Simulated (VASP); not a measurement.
# LaB6 (Im-3m) in VASP: relaxation of cell and atoms with PBE

Aim: the relaxation of cell and atoms of LaB6 with PBE.

All numbers are computed with VASP 6.6.1; they aren't measurements. Logs are shortened: lines on timing, memory, paths and dates and some standing lists are left out, and cuts for length are marked.

### 1 The cell of the first run

Symmetry: Im-3m, No. 229, cubic system. The conventional cell has a = 5.200 Å, b = 5.200 Å, c = 5.200 Å, α = 90.00°, β = 90.00°, γ = 90.00°. Within 3.8 Å of La (site symmetry m-3m) lie 24 B at 2.91 Å. Within 2.4 Å of B (site symmetry -4m2) lie 4 B at 1.84 Å.

### 2 Relaxation of cell and atoms, PBE

Input file INCAR:

```
ALGO = Normal
EDIFF = 1E-7
EDIFFG = -0.08
ENCUT = 500
GGA = PE
GGA_COMPAT = F
IBRION = 2
ISIF = 3
ISMEAR = 0
LASPH = T
LCHARG = F
LMAXMIX = 6
LREAL = F
LWAVE = F
NELM = 200
NELMIN = 4
NSW = 36
PREC = Accurate
SIGMA = 0.2
```

Input file KPOINTS:

```
k-points
0
Gamma
  4 4 4
```

Input file POSCAR:

```
LaB6
1.0
   -2.6000000000      2.6000000000      2.6000000000
    2.6000000000     -2.6000000000      2.6000000000
    2.6000000000      2.6000000000     -2.6000000000
La B
1 6
Direct
    0.0000000000      0.0000000000      0.0000000000
    0.2500000000      0.5000000000      0.7500000000
    0.5000000000      0.2500000000      0.7500000000
    0.5000000000      0.7500000000      0.2500000000
    0.2500000000      0.7500000000      0.5000000000
    0.7500000000      0.2500000000      0.5000000000
    0.7500000000      0.5000000000      0.2500000000
```

Potentials or basis: VASP PAW PBE potentials, release 64 (La, B).

The run is started by

```
cat potpaw_PBE.64/La/POTCAR potpaw_PBE.64/B/POTCAR > POTCAR
mpirun -np 1 vasp_std > vasp.out
```

OUTCAR:

```text
EDIFF = 1E-7
   EDIFFG = -0.08
   ENCUT = 500
   GGA = PE
   IBRION = 2
   ISIF = 3
   ISMEAR = 0
   LASPH = T
   LREAL = F
   NELM = 200
   NELMIN = 4
   NSW = 36
   PREC = Accurate

 ion  position               nearest neighbor table
   1  0.000  0.000  0.000-   7 2.91   4 2.91   2 2.91   3 2.91   2 2.91   3 2.91   4 2.91   5 2.91
                             6 2.91   7 2.91   5 2.91   6 2.91   2 2.91   7 2.91   7 2.91   3 2.91
   2  0.250  0.500  0.750-   3 1.84   4 1.84   5 1.84   6 1.84   1 2.91   1 2.91   1 2.91   1 2.91

   3  0.500  0.250  0.750-   2 1.84   6 1.84   7 1.84   5 1.84   1 2.91   1 2.91   1 2.91   1 2.91

   4  0.500  0.750  0.250-   5 1.84   6 1.84   7 1.84   2 1.84   1 2.91   1 2.91   1 2.91   1 2.91

   5  0.250  0.750  0.500-   2 1.84   3 1.84   4 1.84   7 1.84   1 2.91   1 2.91   1 2.91   1 2.91

   6  0.750  0.250  0.500-   2 1.84   3 1.84   7 1.84   4 1.84   1 2.91   1 2.91   1 2.91   1 2.91

   7  0.750  0.500  0.250-   4 1.84   5 1.84   6 1.84   3 1.84   1 2.91   1 2.91   1 2.91   1 2.91

  LATTYP: Found a body centered cubic cell.
 ALAT       =     5.2000000000

  Lattice vectors:

 A1 = (  -2.6000000000,   2.6000000000,   2.6000000000)
 A2 = (   2.6000000000,  -2.6000000000,   2.6000000000)
 A3 = (   2.6000000000,   2.6000000000,  -2.6000000000)

Analysis of symmetry for initial positions (statically):
=====================================================================
 Subroutine PRICEL returns:
 Original cell was already a primitive cell.

 Routine SETGRP: Setting up the symmetry group for a
 body centered cubic supercell.

 Subroutine GETGRP returns: Found 48 space group operations
 (whereof 48 operations were pure point group operations)
 out of a pool of 48 trial point group operations.

The static configuration has the point symmetry O_h .

Analysis of symmetry for dynamics (positions and initial velocities):
=====================================================================
 Subroutine PRICEL returns:
 Original cell was already a primitive cell.

 Routine SETGRP: Setting up the symmetry group for a
 body centered cubic supercell.

 Subroutine GETGRP returns: Found 48 space group operations
 (whereof 48 operations were pure point group operations)
 out of a pool of 48 trial point group operations.

The dynamic configuration has the point symmetry O_h .

 Subroutine INISYM returns: Found 48 space group operations
 (whereof 48 operations are pure point group operations),
 and found     1 'primitive' translations

----------------------------------------------------------------------------------------

                                     Primitive cell

  volume of cell :      70.3040

  direct lattice vectors                    reciprocal lattice vectors
    -2.600000000  2.600000000  2.600000000     0.000000000  0.192307692  0.192307692
     2.600000000 -2.600000000  2.600000000     0.192307692  0.000000000  0.192307692
     2.600000000  2.600000000 -2.600000000     0.192307692  0.192307692  0.000000000

  length of vectors
     4.503332100  4.503332100  4.503332100     0.271964147  0.271964147  0.271964147

  position of ions in fractional coordinates (direct lattice)
     0.000000000  0.000000000  0.000000000
     0.250000000  0.500000000  0.750000000
     0.500000000  0.250000000  0.750000000
     0.500000000  0.750000000  0.250000000
     0.250000000  0.750000000  0.500000000
     0.750000000  0.250000000  0.500000000
     0.750000000  0.500000000  0.250000000

  ion indices of the primitive-cell ions
   primitive index   ion index
                 1           1
                 2           2
                 3           3
                 4           4
                 5           5
                 6           6
                 7           7

----------------------------------------------------------------------------------------

 KPOINTS: k-points

Automatic generation of k-mesh.
 Grid dimensions read from file:
 generate k-points for:    4    4    4

 Generating k-lattice:

  Cartesian coordinates                     Fractional coordinates (reciprocal lattice)
     0.000000000  0.048076923  0.048076923     0.250000000  0.000000000  0.000000000
     0.048076923  0.000000000  0.048076923     0.000000000  0.250000000  0.000000000
     0.048076923  0.048076923  0.000000000     0.000000000  0.000000000  0.250000000

  Length of vectors
     0.067991037  0.067991037  0.067991037

  Shift w.r.t. Gamma in fractional coordinates (k-lattice)
     0.000000000  0.000000000  0.000000000

 Subroutine IBZKPT returns following result:
 ===========================================

 Found      8 irreducible k-points:

 Following reciprocal coordinates:
            Coordinates               Weight
  0.000000  0.000000  0.000000      1.000000
  0.250000  0.000000  0.000000     12.000000
  0.500000  0.000000  0.000000      6.000000
  0.250000  0.250000  0.000000     24.000000
  0.250000  0.250000  0.250000      2.000000
 -0.250000  0.250000  0.250000      6.000000
  0.500000  0.500000  0.250000     12.000000
  0.500000  0.500000  0.500000      1.000000
   k-points           NKPTS =      8   k-points in BZ     NKDIM =      8   number of bands    NBANDS=     18
   number of dos      NEDOS =    301   number of ions     NIONS =      7
   total plane-waves  NPLWV =  46656
   dimension x,y,z NGX =    36 NGY =   36 NGZ =   36
   dimension x,y,z NGXF=    72 NGYF=   72 NGZF=   72
   ions per type =               1   6
   NGX,Y,Z   is equivalent  to a cutoff of  13.29, 13.29, 13.29 a.u.
   NGXF,Y,Z  is equivalent  to a cutoff of  26.58, 26.58, 26.58 a.u.
 SYSTEM =  unknown system
   PREC   = accura    normal or accurate (medium, high low for compatibility)
   ISTART =      0    job   : 0-new  1-cont  2-samecut
   ICHARG =      2    charge: 1-file 2-atom 10-const
   ISPIN  =      1    spin polarized calculation?
   LNONCOLLINEAR =      F non collinear calculations
   LSORBIT =      F    spin-orbit coupling
   LASPH  =      T    aspherical Exc in radial PAW
   ENCUT  =  500.0 eV  36.75 Ry    6.06 a.u.   8.21  8.21  8.21*2*pi/ulx,y,z
   NELM   =    200;   NELMIN=  4; NELMDL= -5     # of ELM steps
   EDIFF  = 0.1E-06   stopping-criterion for ELM
   LREAL  =      F    real-space projection
   EDIFFG = -.8E-01   stopping-criterion for IOM
   NSW    =     36    number of steps for IOM
   IBRION =      2    ionic relax: 0-MD 1-quasi-New 2-CG
   NFREE  =      1    steps in history (QN), initial steepest desc. (CG)
   ISIF   =      3    stress and relaxation
   ISYM   =      2    0-nonsym 1-usesym 2-fastsym
   POTIM  = 0.5000    time-step for ionic-motion
   TEBEG  =    0.0;   TEEND  =   0.0 temperature during run
   PSTRESS=    0.0 pullay stress
   NELECT =      29.0000    total number of electrons
   NUPDOWN=      -1.0000    fix difference up-down
   EMIN   =  10.00;   EMAX   =-10.00  energy-range for DOS
   EFERMI =   0.00;   METHOD = LEGACY
   ISMEAR =     0;   SIGMA  =   0.20  broadening in eV -4-tet -1-fermi 0-gaus
   EFERMI_NEDOS =   21; number of points for ismear=-14 and -15
   IALGO  =     38    algorithm
   IMIX   =      4    mixing-type and parameters
     AMIX     =   0.40;   BMIX     =  1.00
     AMIX_MAG =   1.60;   BMIX_MAG =  1.00
  volume/ion in A,a.u.               =      10.04        67.78
  Fermi-wavevector in a.u.,A,eV,Ry     =   1.218655  2.302924 20.206289  1.485120
  Thomas-Fermi vector in A             =   2.353934
   LORBIT       =      0    0 simple, 1 ext, 2 COOP (PROOUT), +10 PAW based schemes
   GGA     = PE    functional components
   LHFCALC =     F    Hartree Fock is set to
   AEXX    =    0.0000 exact exchange contribution
   IVDW    =     0    specifies the selected vdW correction
   LEPSILON=     F    determine dielectric tensor
   LRPA    =     F    only Hartree local field effects (RPA)
 conjugate gradient relaxation of ions
 non-spin polarized calculation
 Gauss-broadening in eV      SIGMA  =   0.20
  energy-cutoff  :      500.00
  volume of cell :       70.30
 maximum number of plane-waves:      1830
 NGX is ok and might be reduce to    36

--------------------------------------- Ionic step        1  -------------------------------------------

 number of electron      29.0000000 magnetization

 Free energy of the ion-electron system (eV)
  ---------------------------------------------------
  ext. energy  EPLUGINS =         0.00000000
  ---------------------------------------------------
  free energy    TOTEN  =       -45.84038550 eV

  energy without entropy =      -45.77446793  energy(sigma->0) =      -45.80742672

------------------------ aborting loop because EDIFF is reached ----------------------------------------

  FORCE on cell =-STRESS in cart. coord.  units (eV):
  Direction    XX          YY          ZZ          XY          YZ          ZX
  --------------------------------------------------------------------------------------
  -------------------------------------------------------------------------------------
  Total       -3.3811477     -3.3811477     -3.3811477      0.0000000      0.0000000      0.0000000
  in kB      -77.0539109    -77.0539109    -77.0539109      0.0000000      0.0000000      0.0000000
  external PRESSURE =     -77.0539109 kB  Pullay stress =       0.0000000 kB
[... 67 lines left out ...]
  energy  without entropy=      -45.8304762598  energy(sigma->0) =      -45.86198230

--------------------------------------- Ionic step        3  -------------------------------------------

 number of electron      29.0000000 magnetization

 Free energy of the ion-electron system (eV)
  ---------------------------------------------------
  ext. energy  EPLUGINS =         0.00000000
  ---------------------------------------------------
  free energy    TOTEN  =       -45.91839355 eV

  energy without entropy =      -45.85410405  energy(sigma->0) =      -45.88624880

 E-fermi :   7.9871     XC(G=0): -11.7794

 val. band max:        7.9301784352   @ k =   0.2500   0.2500   0.0000
 cond. band min:       7.9944709620   @ k =   0.2500   0.0000   0.0000
 fundamental gap:      0.0642925268
 Fermi energy:         7.9871368421

 k-point     1 :       0.0000    0.0000    0.0000
  band No.  band energies     occupation
      1     -23.1173      2.00000
      2      -7.0534      2.00000
      3      -7.0534      2.00000
      4      -7.0534      2.00000
      5      -4.5188      2.00000
      6       0.7897      2.00000
[... 10 lines left out ...]
     17      12.1036      0.00000
     18      12.2437      0.00000
[... 179 lines left out ...]
  FREE ENERGIE OF THE ION-ELECTRON SYSTEM (eV)
  ---------------------------------------------------
  free  energy   TOTEN  =       -45.9183935544 eV

  energy  without entropy=      -45.8541040470  energy(sigma->0) =      -45.88624880

 reached required accuracy - stopping structural energy minimisation
```

It took 46 s on 1 thread of Intel Xeon 8481C, shared host; peak memory 0.22 GiB.

Results:

```yaml
Free_energy: -45.9184 eV
Relaxed_volume: 9.60 Å³/atom
Relaxed_cell: a = 4.436 Å, b = 4.436 Å, c = 4.436 Å, α = 109.47°, β = 109.47°, γ = 109.47°
Space_group_after_relaxing_to_0.1_Å: Im-3m (No. 229)
Energy_gained_by_relaxing: 11.1 meV/atom
Ionic_steps: 3
Pressure_after_relaxing: 0.0 GPa
Band_gap_on_the_k_mesh: zero (an odd number of electrons rules out a gap without spin polarisation)
```

Step by step:
| step | energy change (eV) | largest force (eV/Å) | pressure (GPa) | volume (Å³) |
| --- | --- | --- | --- | --- |
| 1 | 0.0000 | 0.0000 | -7.71 | 70.30 |
| 2 | -0.0531 | 0.0000 | 4.88 | 65.50 |
| 3 | -0.0780 | 0.0000 | 0.00 | 67.18 |

Final structure:
```
CELL_PARAMETERS angstrom
-2.56087 2.56087 2.56087
2.56087 -2.56087 2.56087
2.56087 2.56087 -2.56087
ATOMIC_POSITIONS crystal
La 0.00000 0.00000 0.00000
B 0.25000 0.50000 0.75000
B 0.50000 0.25000 0.75000
B 0.50000 0.75000 0.25000
B 0.25000 0.75000 0.50000
B 0.75000 0.25000 0.50000
B 0.75000 0.50000 0.25000
```

Caveat: the k points lie up to 0.43 Å⁻¹ apart in the final cell, too coarse for converged energies and pressures of a metal; spin-orbit coupling is left out, which moves the levels of the heavy elements; an odd number of electrons without spin polarisation forces a metal; a magnetic or distorted state may lie lower.

The gap in the log of VASP goes by the Fermi energy; the results here count the filled bands.